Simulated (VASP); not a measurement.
# Al12Ga in VASP: single point with PBEsol

Aim: the single point of Al12Ga with PBEsol.

Program: VASP 6.6.1. These are calculated values, not measurements. Logs are shortened: lines on timing, memory, paths and dates and some standing lists are left out, and cuts for length are marked.

**1. The cell of the first run**

The cell holds a slab with vacuum, 13 atoms: a = 5.728 Å, b = 5.728 Å, c = 15.677 Å, α = 90.00°, β = 90.00°, γ = 60.00°.

**2. Single point, PBEsol**

File INCAR:

```
SYSTEM = Al12Ga
PREC = Accurate
ENCUT = 400
EDIFF = 1E-6
ISMEAR = -1
SIGMA = 0.1
LREAL = .FALSE.
LASPH = .TRUE.
NELM = 120
ALGO = Normal
ISIF = 2
LWAVE = .FALSE.
LCHARG = .FALSE.
GGA = PS
NBANDS = 36
GGA_COMPAT = .FALSE.
NELMDL = -8
```

File KPOINTS:

```
Automatic mesh
0
G
  3 3 1
  0 0 0
```

File POSCAR:

```
Al12Ga
1.0
    5.7275650000      0.0000000000      0.0000000000
    2.8637820000      4.9602170000      0.0000000000
    0.0000000000      0.0000000000     15.6765370000
Al Ga
12 1
Direct
    0.1666684945      0.1666660955      0.0637895984
    0.6666715499      0.1666660955      0.0637895984
    0.1666709227      0.6666643818      0.0637895984
    0.6666739781      0.6666643818      0.0637895984
   -0.0261185065      0.2012008749      0.2183390375
    0.4097410451      0.2182364199      0.2529895474
   -0.0557337405      0.7078117752      0.2015304783
    0.4975374829      0.6874900836      0.2400147431
    0.0656445643     -0.5441697410      0.3906028481
    0.5752192898     -0.5964860005      0.3862587764
    0.0896969211     -0.0992900109      0.3648637451
    0.5991613189     -0.1111241706      0.4110793092
    0.0253923341      0.1553762668      0.5028406465
```

Potentials or basis: VASP PAW PBE potentials, release 64 (Al, Ga_d).

Run with:

```bash
cat potpaw_PBE.64/Al/POTCAR potpaw_PBE.64/Ga_d/POTCAR > POTCAR
mpirun -np 1 vasp_std > vasp.out
```

OUTCAR:

```text
SYSTEM = Al12Ga
   PREC = Accurate
   ENCUT = 400
   EDIFF = 1E-6
   ISMEAR = -1
   LREAL = .FALSE.
   LASPH = .TRUE.
   NELM = 120
   ISIF = 2
   GGA = PS
   NELMDL = -8

 ion  position               nearest neighbor table
   1  0.167  0.167  0.064-   5 2.63   4 2.86   2 2.86   3 2.86   3 2.86   2 2.86   4 2.86   6 3.35

   2  0.667  0.167  0.064-   1 2.86   3 2.86   4 2.86   4 2.86   3 2.86   1 2.86   5 3.06   7 3.15
                             6 3.26
   3  0.167  0.667  0.064-   7 2.46   4 2.86   2 2.86   1 2.86   1 2.86   2 2.86   4 2.86
   4  0.667  0.667  0.064-   7 2.76   1 2.86   3 2.86   2 2.86   2 2.86   3 2.86   1 2.86   8 2.91

   5  0.974  0.201  0.218-   6 2.60   1 2.63  11 2.75   8 2.78   7 2.83   7 2.93   8 2.99   2 3.06
                             6 3.23   9 3.23  10 3.29
   6  0.410  0.218  0.253-   5 2.60  10 2.72   9 2.78   8 2.83   7 2.85  12 2.97   8 2.98   7 3.10
                             5 3.23   2 3.26   1 3.35
   7  0.944  0.708  0.202-   3 2.46   8 2.69   4 2.76   5 2.83   6 2.85   5 2.93  11 3.06   6 3.10
                             2 3.15   8 3.17   9 3.22
   8  0.498  0.687  0.240-   7 2.69  10 2.72   5 2.78  11 2.82   6 2.83   4 2.91   6 2.98   5 2.99
                            12 3.09   7 3.17
   9  0.066  0.456  0.391-  13 2.55  12 2.60  11 2.65   6 2.78  10 2.78  10 2.97  11 3.14  12 3.17
                             7 3.22   5 3.23
  10  0.575  0.404  0.386-   8 2.72   6 2.72   9 2.78  11 2.83  12 2.88  13 2.89  12 2.91  11 2.93
                             9 2.97   5 3.29
  11  0.090  0.901  0.365-  13 2.53   9 2.65   5 2.75   8 2.82  10 2.83  10 2.93  12 2.93  12 2.97
                             7 3.06   9 3.14
  12  0.599  0.889  0.411-   9 2.60  10 2.88  10 2.91  11 2.93   6 2.97  11 2.97   8 3.09   9 3.17

  13  0.025  0.155  0.503-  11 2.53   9 2.55  10 2.89

  LATTYP: Found a hexagonal cell.
 ALAT       =     5.7275649303
 C/A-ratio  =     2.7370334847

  Lattice vectors:

 A1 = (  -2.8637820000,  -4.9602170000,   0.0000000000)
 A2 = (   5.7275650000,   0.0000000000,   0.0000000000)
 A3 = (   0.0000000000,   0.0000000000,  15.6765370000)

Analysis of symmetry for initial positions (statically):
=====================================================================
 Subroutine PRICEL returns:
 Original cell was already a primitive cell.

 Routine SETGRP: Setting up the symmetry group for a
 hexagonal supercell.

 Subroutine GETGRP returns: Found  1 space group operations
 (whereof  1 operations were pure point group operations)
 out of a pool of 24 trial point group operations.

The static configuration has the point symmetry C_1 .

Analysis of symmetry for dynamics (positions and initial velocities):
=====================================================================
 Subroutine PRICEL returns:
 Original cell was already a primitive cell.

 Routine SETGRP: Setting up the symmetry group for a
 hexagonal supercell.

 Subroutine GETGRP returns: Found  1 space group operations
 (whereof  1 operations were pure point group operations)
 out of a pool of 24 trial point group operations.

The dynamic configuration has the point symmetry C_1 .

 Subroutine INISYM returns: Found  1 space group operations
 (whereof  1 operations are pure point group operations),
 and found     1 'primitive' translations

----------------------------------------------------------------------------------------

                                     Primitive cell

  volume of cell :     445.3699

  direct lattice vectors                    reciprocal lattice vectors
     5.727565000  0.000000000  0.000000000     0.174594265 -0.100802024  0.000000000
     2.863782000  4.960217000  0.000000000     0.000000000  0.201604083  0.000000000
     0.000000000  0.000000000 15.676537000     0.000000000  0.000000000  0.063789598

  length of vectors
     5.727565000  5.727564930 15.676537000     0.201604081  0.201604083  0.063789598

  position of ions in fractional coordinates (direct lattice)
     0.166668495  0.166666095  0.063789598
     0.666671550  0.166666095  0.063789598
     0.166670923  0.666664382  0.063789598
     0.666673978  0.666664382  0.063789598
     0.973881494  0.201200875  0.218339038
     0.409741045  0.218236420  0.252989547
     0.944266259  0.707811775  0.201530478
     0.497537483  0.687490084  0.240014743
     0.065644564  0.455830259  0.390602848
     0.575219290  0.403513999  0.386258776
     0.089696921  0.900709989  0.364863745
     0.599161319  0.888875829  0.411079309
     0.025392334  0.155376267  0.502840646

  ion indices of the primitive-cell ions
   primitive index   ion index
                 1           1
                 2           2
                 3           3
                 4           4
                 5           5
                 6           6
                 7           7
                 8           8
                 9           9
                10          10
                11          11
                12          12
                13          13

----------------------------------------------------------------------------------------

 KPOINTS: Automatic mesh

Automatic generation of k-mesh.
 Grid dimensions read from file:
 generate k-points for:    3    3    1

 Generating k-lattice:

  Cartesian coordinates                     Fractional coordinates (reciprocal lattice)
     0.058198088 -0.033600675  0.000000000     0.333333333  0.000000000  0.000000000
     0.000000000  0.067201361  0.000000000     0.000000000  0.333333333  0.000000000
     0.000000000  0.000000000  0.063789598     0.000000000  0.000000000  1.000000000

  Length of vectors
     0.067201360  0.067201361  0.063789598

  Shift w.r.t. Gamma in fractional coordinates (k-lattice)
     0.000000000  0.000000000  0.000000000

 Subroutine IBZKPT returns following result:
 ===========================================

 Found      5 irreducible k-points:

 Following reciprocal coordinates:
            Coordinates               Weight
  0.000000  0.000000  0.000000      1.000000
  0.333333  0.000000  0.000000      2.000000
  0.333333  0.333333  0.000000      2.000000
  0.000000  0.333333  0.000000      2.000000
 -0.333333  0.333333  0.000000      2.000000
   k-points           NKPTS =      5   k-points in BZ     NKDIM =      5   number of bands    NBANDS=     36
   number of dos      NEDOS =    301   number of ions     NIONS =     13
   total plane-waves  NPLWV = 172800
   dimension x,y,z NGX =    40 NGY =   40 NGZ =  108
   dimension x,y,z NGXF=    80 NGYF=   80 NGZF=  216
   ions per type =              12   1
   NGX,Y,Z   is equivalent  to a cutoff of  11.61, 11.61, 11.45 a.u.
   NGXF,Y,Z  is equivalent  to a cutoff of  23.22, 23.22, 22.91 a.u.
 SYSTEM =  Al12Ga
   PREC   = accura    normal or accurate (medium, high low for compatibility)
   ISTART =      0    job   : 0-new  1-cont  2-samecut
   ICHARG =      2    charge: 1-file 2-atom 10-const
   ISPIN  =      1    spin polarized calculation?
   LNONCOLLINEAR =      F non collinear calculations
   LSORBIT =      F    spin-orbit coupling
   LASPH  =      T    aspherical Exc in radial PAW
   ENCUT  =  400.0 eV  29.40 Ry    5.42 a.u.   9.34  9.34 25.56*2*pi/ulx,y,z
   NELM   =    120;   NELMIN=  2; NELMDL= -8     # of ELM steps
   EDIFF  = 0.1E-05   stopping-criterion for ELM
   LREAL  =      F    real-space projection
[... 7 lines left out ...]
   TEBEG  =    0.0;   TEEND  =   0.0 temperature during run
   PSTRESS=    0.0 pullay stress
   NELECT =      49.0000    total number of electrons
   NUPDOWN=      -1.0000    fix difference up-down
   EMIN   =  10.00;   EMAX   =-10.00  energy-range for DOS
   EFERMI =   0.00;   METHOD = LEGACY
   ISMEAR =    -1;   SIGMA  =   0.10  broadening in eV -4-tet -1-fermi 0-gaus
   EFERMI_NEDOS =   21; number of points for ismear=-14 and -15
   IALGO  =     38    algorithm
   IMIX   =      4    mixing-type and parameters
     AMIX     =   0.40;   BMIX     =  1.00
     AMIX_MAG =   1.60;   BMIX_MAG =  1.00
  volume/ion in A,a.u.               =      34.26       231.19
  Fermi-wavevector in a.u.,A,eV,Ry     =   0.784452  1.482400  8.372556  0.615366
  Thomas-Fermi vector in A             =   1.888588
   LORBIT       =      0    0 simple, 1 ext, 2 COOP (PROOUT), +10 PAW based schemes
   GGA     = PS    functional components
   LHFCALC =     F    Hartree Fock is set to
   AEXX    =    0.0000 exact exchange contribution
   IVDW    =     0    specifies the selected vdW correction
   LEPSILON=     F    determine dielectric tensor
   LRPA    =     F    only Hartree local field effects (RPA)
 non-spin polarized calculation
  energy-cutoff  :      400.00
  volume of cell :      445.37
 maximum number of plane-waves:      8103
 NGX is ok and might be reduce to    40

 number of electron      48.9999995 magnetization

 Free energy of the ion-electron system (eV)
  ---------------------------------------------------
  ext. energy  EPLUGINS =         0.00000000
  ---------------------------------------------------
  free energy    TOTEN  =       -47.84479053 eV

  energy without entropy =      -47.73971708  energy(sigma->0) =      -47.79225381

 E-fermi :   1.6764     XC(G=0):  -6.3534

 val. band max:        1.4121105842   @ k =   0.0000   0.3333   0.0000
 cond. band min:       1.8104897000   @ k =   0.0000   0.3333   0.0000
 fundamental gap:      0.3983791158
 Fermi energy:         1.6763694276

 k-point     1 :       0.0000    0.0000    0.0000
  band No.  band energies     occupation
      1     -12.9621      2.00000
      2     -12.9366      2.00000
      3     -12.9281      2.00000
      4     -12.9145      2.00000
      5     -12.9101      2.00000
      6      -8.3740      2.00000
[... 28 lines left out ...]
     35       4.2146      0.00000
     36       4.7759      0.00000
[... 125 lines left out ...]
      6      -6.6442      2.00000
[... 28 lines left out ...]
     35       5.0807      0.00000
     36       5.1310      0.00000

------------------------ aborting loop because EDIFF is reached ----------------------------------------

  FORCE on cell =-STRESS in cart. coord.  units (eV):
  Direction    XX          YY          ZZ          XY          YZ          ZX
  --------------------------------------------------------------------------------------
  -------------------------------------------------------------------------------------
  Total       -4.6452522     -4.7995761     -3.6629480      0.6554189      0.9098842     -2.2034868
  in kB      -16.7108694    -17.2660355    -13.1771202      2.3578094      3.2732249     -7.9268420
  external PRESSURE =     -15.7180083 kB  Pullay stress =       0.0000000 kB

 VOLUME and BASIS-vectors are now :
 -----------------------------------------------------------------------------
  energy-cutoff  :      400.00
  volume of cell :      445.37
      direct lattice vectors                 reciprocal lattice vectors
     5.727565000  0.000000000  0.000000000     0.174594265 -0.100802024  0.000000000
     2.863782000  4.960217000  0.000000000     0.000000000  0.201604083  0.000000000
     0.000000000  0.000000000 15.676537000     0.000000000  0.000000000  0.063789598

 POSITION                                       TOTAL-FORCE (eV/Angst)
 -----------------------------------------------------------------------------------
      1.43190      0.82670      1.00000         0.088109      0.047355      0.103643
      4.29570      0.82670      1.00000         0.145623     -0.091133      0.710078
      2.86380      3.30680      1.00000         0.586357     -0.047344     -0.545614
      5.72760      3.30680      1.00000        -0.082209     -0.166158      0.401938
      6.15417      0.99800      3.42280        -1.011773     -0.096180     -0.090687
      2.97180      1.08250      3.96600         0.975061     -0.287280     -0.603400
      7.43536      3.51090      3.15930        -0.100430      0.429073      1.179221
      4.81850      3.41010      3.76260        -0.477896      0.183295     -0.486708
      1.68138      2.26102      6.12330         0.231565     -0.532465     -0.538616
      4.45018      2.00152      6.05520         0.253534     -0.183542      0.287434
      3.09318      4.46772      5.71980         0.108273     -0.120786     -0.428774
      5.97728      4.40902      6.44430        -0.586666      0.810478     -0.382523
      0.59040      0.77070      7.88280        -0.129549      0.054688      0.394008
 -----------------------------------------------------------------------------------
    total drift:                               -0.000074     -0.000122      0.000947

  FREE ENERGIE OF THE ION-ELECTRON SYSTEM (eV)
  ---------------------------------------------------
  free  energy   TOTEN  =       -47.8447905337 eV

  energy  without entropy=      -47.7397170783  energy(sigma->0) =      -47.79225381
```

It took 2.2 min on 1 thread of Intel Xeon 8481C, shared host; peak memory 0.43 GiB.

What came out:

```yaml
Free_energy: -47.8448 eV
Largest_force: 1.259 eV/Å
Band_gap_on_the_k_mesh: zero (an odd number of electrons rules out a gap without spin polarisation)
```

Forces in eV/Å, atoms in the order of the input:
```
Al   0.088  0.047  0.104
Al   0.146 -0.091  0.710
Al   0.586 -0.047 -0.546
Al  -0.082 -0.166  0.402
Al  -1.012 -0.096 -0.091
Al   0.975 -0.287 -0.603
Al  -0.100  0.429  1.179
Al  -0.478  0.183 -0.487
Al   0.232 -0.532 -0.539
Al   0.254 -0.184  0.287
Al   0.108 -0.121 -0.429
Al  -0.587  0.810 -0.383
Ga  -0.130  0.055  0.394
```

Caveat: the k points lie up to 0.42 Å⁻¹ apart, too coarse for converged energies and pressures of a metal; the atoms stand as in a frame of molecular dynamics; there is no dipole correction, which matters where the two faces differ; the PAW data sets were made with another functional, which shifts forces and pressure a little.

The gap in the log of VASP goes by the Fermi energy; the results here count the filled bands.